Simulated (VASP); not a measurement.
# BeH2 (P6_422) in VASP: relaxation of cell and atoms with PBE

Aim: the relaxation of cell and atoms of BeH2 with PBE.

Everything below comes from runs of VASP 6.6.1. Logs are shortened: lines on timing, memory, paths and dates and some standing lists are left out, and cuts for length are marked.

**1. The cell of the first run**

It takes space group P6_422 (No. 181, hexagonal). The conventional cell has a = 3.857 Å, b = 3.857 Å, c = 4.223 Å, α = 90.00°, β = 90.00°, γ = 120.00°. Be (site symmetry 222) has 4 H at 1.24 Å within 1.7 Å. H (site symmetry 2) has 2 Be at 1.24 Å within 1.7 Å.

The cell was generated, and may not be a known phase.

**2. Relaxation of cell and atoms, PBE**

Input file INCAR:

```
SYSTEM = BeH2
  PREC = Accurate
  ENCUT = 600
  EDIFF = 1E-7
  ISMEAR = 0
  SIGMA = 0.1
  LREAL = .FALSE.
  LASPH = .TRUE.
  NELM = 120
  ALGO = Normal
  ISIF = 3
  LWAVE = .FALSE.
  LCHARG = .FALSE.
  GGA = PE
  IBRION = 2
  NSW = 90
  EDIFFG = -0.04
  GGA_COMPAT = .FALSE.
  NELMIN = 4
```

Input file KPOINTS:

```
Automatic mesh
0
G
  6 6 4
  0 0 0
```

Input file POSCAR:

```
BeH2
1.0
    3.8569372600      0.0000000000      0.0000000000
   -1.9284686300      3.3402056500      0.0000000000
    0.0000000000      0.0000000000      4.2234084500
Be H
3 6
Direct
    0.0000000000      0.5000000000      0.3333333300
    0.5000000000      0.5000000000      0.6666666700
    0.5000000000      0.0000000000      0.0000000000
    0.8023919800      0.6047839700      0.5000000000
    0.1976080200      0.3952160300      0.5000000000
    0.8023919800      0.1976080200      0.1666666700
    0.1976080200      0.8023919800      0.1666666700
    0.3952160300      0.1976080200      0.8333333300
    0.6047839700      0.8023919800      0.8333333300
```

Potentials or basis: VASP PAW PBE potentials, release 64 (Be, H).

Launch:

```bash
> cat potpaw_PBE.64/Be/POTCAR potpaw_PBE.64/H/POTCAR > POTCAR
> mpirun -np 1 vasp_std > vasp.out
```

OUTCAR:

```text
SYSTEM = BeH2
   PREC = Accurate
   ENCUT = 600
   EDIFF = 1E-7
   ISMEAR = 0
   LREAL = .FALSE.
   LASPH = .TRUE.
   NELM = 120
   ISIF = 3
   GGA = PE
   IBRION = 2
   NSW = 90
   EDIFFG = -0.04
   NELMIN = 4

 ion  position               nearest neighbor table
   1  0.000  0.500  0.333-   6 1.24   7 1.24   4 1.24   5 1.24   3 2.39   3 2.39   2 2.39   2 2.39

   2  0.500  0.500  0.667-   8 1.24   9 1.24   4 1.24   5 1.24   3 2.39   3 2.39   1 2.39   1 2.39

   3  0.500  0.000  0.000-   6 1.24   7 1.24   8 1.24   9 1.24   1 2.39   2 2.39   2 2.39   1 2.39

   4  0.802  0.605  0.500-   2 1.24   1 1.24
   5  0.198  0.395  0.500-   2 1.24   1 1.24
   6  0.802  0.198  0.167-   1 1.24   3 1.24
   7  0.198  0.802  0.167-   1 1.24   3 1.24
   8  0.395  0.198  0.833-   2 1.24   3 1.24
   9  0.605  0.802  0.833-   2 1.24   3 1.24

  LATTYP: Found a hexagonal cell.
 ALAT       =     3.8569372600
 C/A-ratio  =     1.0950161139

  Lattice vectors:

 A1 = (   3.8569372600,   0.0000000000,   0.0000000000)
 A2 = (  -1.9284686300,   3.3402056500,   0.0000000000)
 A3 = (   0.0000000000,   0.0000000000,   4.2234084500)

Analysis of symmetry for initial positions (statically):
=====================================================================
 Subroutine PRICEL returns:
 Original cell was already a primitive cell.

 Routine SETGRP: Setting up the symmetry group for a
 hexagonal supercell.

 Subroutine GETGRP returns: Found 12 space group operations
 (whereof  4 operations were pure point group operations)
 out of a pool of 24 trial point group operations.

The static configuration has the point symmetry D_2 .
 The point group associated with its full space group is D_6 .

Analysis of symmetry for dynamics (positions and initial velocities):
=====================================================================
 Subroutine PRICEL returns:
 Original cell was already a primitive cell.

 Routine SETGRP: Setting up the symmetry group for a
 hexagonal supercell.

 Subroutine GETGRP returns: Found 12 space group operations
 (whereof  4 operations were pure point group operations)
 out of a pool of 24 trial point group operations.

The dynamic configuration has the point symmetry D_2 .
 The point group associated with its full space group is D_6 .

 Subroutine INISYM returns: Found 12 space group operations
 (whereof  4 operations are pure point group operations),
 and found     1 'primitive' translations

----------------------------------------------------------------------------------------

                                     Primitive cell

  volume of cell :      54.4100

  direct lattice vectors                    reciprocal lattice vectors
     3.856937260  0.000000000  0.000000000     0.259273079  0.149691382  0.000000000
    -1.928468630  3.340205650  0.000000000     0.000000000  0.299382764  0.000000000
     0.000000000  0.000000000  4.223408450     0.000000000  0.000000000  0.236775583

  length of vectors
     3.856937260  3.856937262  4.223408450     0.299382764  0.299382764  0.236775583

  position of ions in fractional coordinates (direct lattice)
     0.000000000  0.500000000  0.333333330
     0.500000000  0.500000000  0.666666670
     0.500000000  0.000000000  0.000000000
     0.802391980  0.604783970  0.500000000
     0.197608020  0.395216030  0.500000000
     0.802391980  0.197608020  0.166666670
     0.197608020  0.802391980  0.166666670
     0.395216030  0.197608020  0.833333330
     0.604783970  0.802391980  0.833333330

  ion indices of the primitive-cell ions
   primitive index   ion index
                 1           1
                 2           2
                 3           3
                 4           4
                 5           5
                 6           6
                 7           7
                 8           8
                 9           9

----------------------------------------------------------------------------------------

 KPOINTS: Automatic mesh

Automatic generation of k-mesh.
 Grid dimensions read from file:
 generate k-points for:    6    6    4

 Generating k-lattice:

  Cartesian coordinates                     Fractional coordinates (reciprocal lattice)
     0.043212180  0.024948564  0.000000000     0.166666667  0.000000000  0.000000000
     0.000000000  0.049897127  0.000000000     0.000000000  0.166666667  0.000000000
     0.000000000  0.000000000  0.059193896     0.000000000  0.000000000  0.250000000

  Length of vectors
     0.049897127  0.049897127  0.059193896

  Shift w.r.t. Gamma in fractional coordinates (k-lattice)
     0.000000000  0.000000000  0.000000000

 Subroutine IBZKPT returns following result:
 ===========================================

 Found     21 irreducible k-points:

 Following reciprocal coordinates:
            Coordinates               Weight
  0.000000  0.000000  0.000000      1.000000
  0.166667  0.000000  0.000000      6.000000
  0.333333 -0.000000  0.000000      6.000000
  0.500000  0.000000  0.000000      3.000000
  0.166667  0.166667  0.000000      6.000000
  0.333333  0.166667  0.000000     12.000000
[... 13 lines left out ...]
  0.333333  0.166667  0.500000     12.000000
  0.333333  0.333333  0.500000      2.000000
   k-points           NKPTS =     21   k-points in BZ     NKDIM =     21   number of bands    NBANDS=     11
   number of dos      NEDOS =    301   number of ions     NIONS =      9
   total plane-waves  NPLWV =  36864
   dimension x,y,z NGX =    32 NGY =   32 NGZ =   36
   dimension x,y,z NGXF=    64 NGYF=   64 NGZF=   72
   ions per type =               3   6
   NGX,Y,Z   is equivalent  to a cutoff of  13.79, 13.79, 14.17 a.u.
   NGXF,Y,Z  is equivalent  to a cutoff of  27.59, 27.59, 28.34 a.u.
 SYSTEM =  BeH2
   PREC   = accura    normal or accurate (medium, high low for compatibility)
   ISTART =      0    job   : 0-new  1-cont  2-samecut
   ICHARG =      2    charge: 1-file 2-atom 10-const
   ISPIN  =      1    spin polarized calculation?
   LNONCOLLINEAR =      F non collinear calculations
   LSORBIT =      F    spin-orbit coupling
   LASPH  =      T    aspherical Exc in radial PAW
   ENCUT  =  600.0 eV  44.10 Ry    6.64 a.u.   7.70  7.70  8.44*2*pi/ulx,y,z
   NELM   =    120;   NELMIN=  4; NELMDL= -5     # of ELM steps
   EDIFF  = 0.1E-06   stopping-criterion for ELM
   LREAL  =      F    real-space projection
   EDIFFG = -.4E-01   stopping-criterion for IOM
   NSW    =     90    number of steps for IOM
   IBRION =      2    ionic relax: 0-MD 1-quasi-New 2-CG
   NFREE  =      1    steps in history (QN), initial steepest desc. (CG)
   ISIF   =      3    stress and relaxation
   ISYM   =      2    0-nonsym 1-usesym 2-fastsym
   POTIM  = 0.5000    time-step for ionic-motion
   TEBEG  =    0.0;   TEEND  =   0.0 temperature during run
   PSTRESS=    0.0 pullay stress
   NELECT =      12.0000    total number of electrons
   NUPDOWN=      -1.0000    fix difference up-down
   EMIN   =  10.00;   EMAX   =-10.00  energy-range for DOS
   EFERMI =   0.00;   METHOD = LEGACY
   ISMEAR =     0;   SIGMA  =   0.10  broadening in eV -4-tet -1-fermi 0-gaus
   EFERMI_NEDOS =   21; number of points for ismear=-14 and -15
   IALGO  =     38    algorithm
   IMIX   =      4    mixing-type and parameters
     AMIX     =   0.40;   BMIX     =  1.00
     AMIX_MAG =   1.60;   BMIX_MAG =  1.00
  volume/ion in A,a.u.               =       6.05        40.80
  Fermi-wavevector in a.u.,A,eV,Ry     =   0.989105  1.869137 13.310964  0.978328
  Thomas-Fermi vector in A             =   2.120680
   LORBIT       =      0    0 simple, 1 ext, 2 COOP (PROOUT), +10 PAW based schemes
   GGA     = PE    functional components
   LHFCALC =     F    Hartree Fock is set to
   AEXX    =    0.0000 exact exchange contribution
   IVDW    =     0    specifies the selected vdW correction
   LEPSILON=     F    determine dielectric tensor
   LRPA    =     F    only Hartree local field effects (RPA)
 conjugate gradient relaxation of ions
 non-spin polarized calculation
 Gauss-broadening in eV      SIGMA  =   0.10
  energy-cutoff  :      600.00
  volume of cell :       54.41
 maximum number of plane-waves:      1847
 NGX is ok and might be reduce to    32
   NGX = 15   NGY = 15   NGZ = 17

--------------------------------------- Ionic step        1  -------------------------------------------

 number of electron      11.9999998 magnetization

 Free energy of the ion-electron system (eV)
  ---------------------------------------------------
  ext. energy  EPLUGINS =         0.00000000
  ---------------------------------------------------
  free energy    TOTEN  =       -29.69459545 eV

  energy without entropy =      -29.69459545  energy(sigma->0) =      -29.69459545

 E-fermi :  -0.9903     XC(G=0):  -8.8083

 val. band max:       -1.4437368244   @ k =   0.0000   0.0000   0.5000
 cond. band min:       5.5907701888   @ k =   0.5000   0.0000   0.5000
 fundamental gap:      7.0345070132
 Fermi energy:        -0.9902843766

 k-point     1 :       0.0000    0.0000    0.0000
  band No.  band energies     occupation
      1      -8.8813      2.00000
      2      -3.6690      2.00000
      3      -3.6690      2.00000
      4      -2.1729      2.00000
      5      -2.1729      2.00000
      6      -2.0315      2.00000
      7       7.4400      0.00000
      8       7.4400      0.00000
      9       9.4057      0.00000
     10       9.6927      0.00000
     11       9.8487      0.00000
[... 576 lines left out ...]
  energy  without entropy=      -31.7535932269  energy(sigma->0) =      -31.75359323

--------------------------------------- Ionic step        8  -------------------------------------------

 number of electron      12.0000002 magnetization

 Free energy of the ion-electron system (eV)
  ---------------------------------------------------
  ext. energy  EPLUGINS =         0.00000000
  ---------------------------------------------------
  free energy    TOTEN  =       -31.76272075 eV

  energy without entropy =      -31.76272075  energy(sigma->0) =      -31.76272075

 E-fermi :  -2.3687     XC(G=0):  -7.6437

 val. band max:       -2.7727875668   @ k =   0.0000   0.0000   0.5000
 cond. band min:       3.3176192602   @ k =   0.5000   0.0000   0.5000
 fundamental gap:      6.0904068270
 Fermi energy:        -2.3686813835

 k-point     1 :       0.0000    0.0000    0.0000
  band No.  band energies     occupation
      1      -8.6832      2.00000
      2      -4.6316      2.00000
      3      -4.6316      2.00000
      4      -3.5014      2.00000
      5      -3.5014      2.00000
      6      -3.0363      2.00000
      7       4.8398      0.00000
      8       4.8398      0.00000
      9       6.4451      0.00000
     10       6.7074      0.00000
     11       6.7926      0.00000
[... 314 lines left out ...]
  FREE ENERGIE OF THE ION-ELECTRON SYSTEM (eV)
  ---------------------------------------------------
  free  energy   TOTEN  =       -31.7627207507 eV

  energy  without entropy=      -31.7627207506  energy(sigma->0) =      -31.76272075

 reached required accuracy - stopping structural energy minimisation
```

Run time: 81 s. Hardware: 1 thread of Intel Xeon (Emerald Rapids), shared host; peak memory 0.19 GiB.

Results:

| Property | Result |
| --- | --- |
| Free energy | -31.7627 eV |
| Relaxed volume | 8.70 Å³/atom |
| Relaxed cell | a = 4.364 Å, b = 4.364 Å, c = 4.748 Å, α = 90.00°, β = 90.00°, γ = 120.00° |
| Space group after relaxing (to 0.1 Å) | P6_422 (No. 181) |
| Energy gained by relaxing | 229.8 meV/atom |
| Ionic steps | 8 |
| Pressure after relaxing | 0.0 GPa |
| Largest force after relaxing | 0.023 eV/Å |
| Band gap on the k mesh | 6.09 eV (least direct gap 6.64 eV) |

Forces on the atoms (eV/Å):
```
Be   0.000  0.000  0.000
Be   0.000  0.000  0.000
Be   0.000  0.000  0.000
H    0.000  0.023  0.000
H    0.000 -0.023  0.000
H    0.020 -0.011  0.000
H   -0.020  0.011  0.000
H   -0.020 -0.011  0.000
H    0.020  0.011  0.000
```

Stress tensor (GPa, compression positive):
```
 0.14  0.00  0.00
 0.00  0.14  0.00
 0.00  0.00 -0.31
```

Step by step:
```csv
step,energy change (eV),largest force (eV/Å),pressure (GPa),volume (Å³)
1,0.0000,1.1905,33.56,54.41
2,-1.6877,0.4001,11.30,65.00
3,-1.9107,0.4385,-4.12,80.30
4,-2.0330,0.1716,0.07,74.67
5,-2.0345,0.1414,0.58,74.09
6,-2.0420,0.1236,0.53,74.50
7,-2.0590,0.0720,0.35,75.75
8,-2.0681,0.0226,-0.01,78.29
```

Final structure:
```xyz
9
Lattice="4.3636 0.0000 0.0000 -2.1818 3.7790 0.0000 0.0000 0.0000 4.7477" Properties=species:S:1:pos:R:3 pbc="T T T"
Be   -1.0909    1.8895    1.5826
Be    1.0909    1.8895    3.1651
Be    2.1818    0.0000    0.0000
H     2.1818    2.3218    2.3739
H     0.0000    1.4571    2.3739
H     3.1016    0.7286    0.7913
H    -0.9199    3.0504    0.7913
H     1.2619    0.7286    3.9564
H     0.9199    3.0504    3.9564
```

Caveat: the volume moved by over 15 % at a fixed basis, so the end points are rough.
